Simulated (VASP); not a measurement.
Input of a VASP 6.6.1 run:

File INCAR:

```
SYSTEM = Al18HCl
PREC = Accurate
ENCUT = 520
EDIFF = 1E-7
ISMEAR = 0
SIGMA = 0.05
LREAL = Auto
LASPH = .TRUE.
NELM = 60
ALGO = Normal
ISIF = 2
LWAVE = .FALSE.
LCHARG = .FALSE.
GGA = PE
IVDW = 12
NBANDS = 47
```

The input KPOINTS:

```
regular mesh
0
G
  2 4 1
  0 0 0
```

POSCAR

```
Al18HCl
1.0
   12.1500000000      0.0000000000      0.0000000000
    0.0000000000      5.7275650000      0.0000000000
    0.0000000000      0.0000000000     14.8637820000
Al Cl H
18 1 1
Direct
    0.0000000000      0.0000000000      0.0672776000
    0.3333333000      0.0000000000      0.0672776000
    0.6666667000      0.0000000000      0.0672776000
    0.0000000000      0.5000000000      0.0672776000
    0.3333333000      0.5000000000      0.0672776000
    0.6666667000      0.5000000000      0.0672776000
    0.1660501566      0.2499959801      0.1641177879
    0.5004741376      0.2500274427      0.1638296968
    0.8339592692      0.2500147560      0.1646205104
    0.1659937069      0.7499715077      0.1642823590
    0.5009225665      0.7500770409      0.1638113290
    0.8340377950      0.7499894061      0.1644314575
    0.0005639871     -0.0001650278      0.2616383013
    0.3339140891     -0.0006984124      0.2597004491
    0.6670699000     -0.0000422660      0.2608083967
    0.0005720976      0.5000664074      0.2616759576
    0.3339968219      0.5009061289      0.2596183152
    0.6670681560      0.5000962460      0.2608166079
    0.1689948749      0.2544578501      0.4666323013
    0.2276362759      0.2527778184      0.3920346074
```

Potentials or basis: VASP PAW PBE potentials, release 64 (Al, Cl, H).

Launch:

```console
$ cat potpaw_PBE.64/Al/POTCAR potpaw_PBE.64/Cl/POTCAR potpaw_PBE.64/H/POTCAR > POTCAR
$ mpirun -np 1 vasp_std > vasp.out
```

Q: What does it give for the band gap on the k mesh?

A: Zero (bands 31 and 32 overlap by 1.46 eV).

Q: What does it give for the largest force?

A: 0.110 eV/Å.

Forces in eV/Å, atoms in the order of the input:
```
Al  -0.009 -0.013 -0.011
Al  -0.011  0.007  0.018
Al   0.023  0.003  0.007
Al  -0.008  0.012 -0.011
Al  -0.011 -0.007  0.017
Al   0.022 -0.003  0.007
Al  -0.002  0.000 -0.002
Al   0.003  0.000  0.004
Al  -0.001  0.000  0.000
Al  -0.002  0.000  0.000
Al   0.001  0.000  0.000
Al  -0.001  0.000  0.000
Al   0.000 -0.001 -0.004
Al   0.001  0.000 -0.008
Al   0.001  0.000 -0.007
Al   0.001  0.000 -0.004
Al   0.001  0.001 -0.006
Al   0.000  0.000 -0.007
Cl   0.054 -0.001 -0.086
H   -0.061  0.000  0.092
```

Caveat: there is no dipole correction, which matters where the two faces differ.

Timing: the PBE+D3(BJ) single point behind this (20 atoms in its input) needed 13 min of wall time on one MPI rank of Intel Xeon 8481C. The host was shared, so the time is rough.
